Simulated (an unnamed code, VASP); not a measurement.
# Si: VASP beside the unnamed code

```
CELL_PARAMETERS angstrom
0.00000 5.43000 5.43000
5.43000 0.00000 5.43000
5.43000 5.43000 0.00000
ATOMIC_POSITIONS crystal
Si 0.00060 0.00077 0.99978
Si 0.12499 0.12504 0.12465
Si 0.00031 0.00037 0.49839
Si 0.12200 0.12205 0.62759
Si 0.00024 0.49870 0.99976
Si 0.12153 0.62844 0.12125
Si 0.99406 0.50213 0.50135
Si 0.12190 0.62803 0.62759
Si 0.49866 0.00033 0.99979
Si 0.62829 0.12168 0.12134
Si 0.50206 0.99411 0.50144
Si 0.62800 0.12192 0.62763
Si 0.50167 0.50182 0.99390
Si 0.62790 0.62797 0.12161
Si 0.50174 0.50175 0.50154
Si 0.62480 0.62484 0.62467
Si 0.37481 0.37489 0.37434
```

Alike in both runs: functional LDA; k mesh 2 × 2 × 2; occupations fermi-dirac, width 0.02 eV; no spin polarisation.

The unnamed code relaxed the structure, and its values are those at the end. VASP's run is a single point on that final structure, the one shown.

```csv
,VASP,unnamed code
version,VASP 6.6.1,unnamed code
potentials or method,"VASP PAW LDA potentials, release 64 (Si), cutoff 520 eV","scalar-relativistic, plane waves, PAW"
valence electrons in the cell,68,68
```

The unnamed code gave:

- rms of the force components (eV/Å): 0.008

Task: What did VASP give for the same quantities?

Result: rms of the force components (eV/Å): 0.009.

LDA's correlation is that of Perdew and Zunger in VASP and of Perdew and Wang (1992) in the unnamed code.

The k mesh is coarse, so the values compare programs but aren't converged.

How long it took:

|  | VASP | unnamed code |
| --- | --- | --- |
| wall time | not given | 17 s |
| run on | 1 core | 1 thread |
| processor | Intel Xeon 6975P-C (Granite Rapids) | Arm Neoverse V1 |
| launch command | `mpirun -np 1 vasp_std > vasp.out` | `dft run input.yaml --threads 1 --pin off --max-ram 3072MiB --backend cpu --events-out ev --progress --plain --runs-dir out` |

Each time is that of a single run on a host shared with other jobs, which can slow it. The unnamed code's time covers its whole relaxation, of 4 steps. The unnamed code was a development build. These times show the scale of the cost.
